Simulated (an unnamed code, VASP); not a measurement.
# One calculation of MnPt3, two programs

```xyz
4
Lattice="3.8929 0.0000 0.0000 0.0000 3.8929 0.0000 0.0000 0.0000 3.8929" Properties=species:S:1:pos:R:3 pbc="T T T"
Mn    0.0000    0.0000    0.0000
Pt    0.0000    1.9464    1.9464
Pt    1.9464    0.0000    1.9464
Pt    1.9464    1.9464    0.0000
```

Alike in both runs: task single point; functional LDA; k mesh 10 × 10 × 10; occupations gaussian, width 0.05 eV; collinear spin.

|  | VASP | unnamed code |
| --- | --- | --- |
| version | VASP 6.6.1 | unnamed code |
| potentials or method | VASP PAW LDA potentials, release 64 (Mn_pv, Pt) | scalar-relativistic, plane waves, PAW |
| plane-wave cutoff (eV) | 500 | 420 |
| valence electrons in the cell | 43 | 69 |

The unnamed code gave:

```
gap on the k mesh at the Fermi level (eV)                     : none
pressure (GPa)                                                : -9.7
net moment per atom (μB)                                      : 1.04
size of the moment on the site where the two differ most (μB) : 3.65
```

Q: Estimate VASP's values.

A: gap on the k mesh at the Fermi level (eV): none; pressure (GPa): -9.3; net moment per atom (μB): 1.03; size of the moment on the site where the two differ most (μB): 3.59.

LDA's correlation is that of Perdew and Zunger in VASP and of Perdew and Wang (1992) in the unnamed code. Site moments also hang on the region over which each program counts them. A gap of «none» marks a metal or a gap that the smearing closes. VASP's potentials hold 43 valence electrons a cell and the unnamed code's 69, so a difference there can come from the potentials and not from the codes.

Spin-orbit coupling is off throughout.

Cost of the runs:

- unnamed code: 26 s of wall time on 2 threads of an Arm Neoverse N1, started by `dft run input.yaml --threads 2 --pin off --max-ram 5120MiB --backend cpu --events-out ev --progress --plain --runs-dir out`.

Each run was timed once on a shared host, so it is rough. A run may also have computed things that aren't shown. The unnamed code was a development build. These times show the scale of the cost.
